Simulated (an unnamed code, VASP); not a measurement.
**ZnCd3Te4: VASP beside the unnamed code**

```
Zn Cd Te
1.0
     4.59589    0.00000    0.00000
     0.00000    4.59589    0.00000
     0.00000    0.00000   13.06046
Zn Cd Te
1 3 4
Direct
  0.50000 0.50000 0.50000
  0.00000 0.00000 0.74105
  0.50000 0.50000 0.00000
  0.00000 0.00000 0.25895
  0.50000 0.00000 0.87051
  0.00000 0.50000 0.12949
  0.50000 0.00000 0.38901
  0.00000 0.50000 0.61099
```

Alike in both runs: task single point; functional PBE; k mesh 6 × 6 × 2; occupations gaussian, width 0.02 eV; no spin polarisation.

```csv
,VASP,unnamed code
version,VASP 6.6.1,unnamed code
potentials or method,"VASP PAW PBE potentials, release 64 (Zn, Cd, Te)","scalar-relativistic, plane waves, PAW"
plane-wave cutoff (eV),500,420
valence electrons in the cell,72,136
```

```tsv
	VASP	unnamed code	unnamed code less VASP
gap on the k mesh at the Fermi level (eV)	0.64	0.64	+0.002
least direct gap on the mesh (eV)	0.64	0.64	+0.002
pressure (GPa)	0.1	0.0	-0.10
rms of the force components (eV/Å)	0.004	0.002	-0.0021
```

Atom by atom the forces differ by 0.002 eV/Å (rms over components). VASP's potentials hold 72 valence electrons a cell and the unnamed code's 136, so a difference there can come from the potentials and not from the codes.

Neither program's run includes spin-orbit coupling.

Cost of the runs:

- unnamed code: 9.9 min of wall time on 1 thread of an Intel Xeon at 2.5 GHz (Skylake/Cascade Lake), started by `dft run input.yaml --threads 1 --pin off --max-ram 2560MiB --backend cpu --events-out ev --progress --plain --runs-dir out`.

Each run was timed once on a shared host, so it is rough. A time includes anything else that the run computed. The unnamed code was a development build. These times show the scale of the cost.
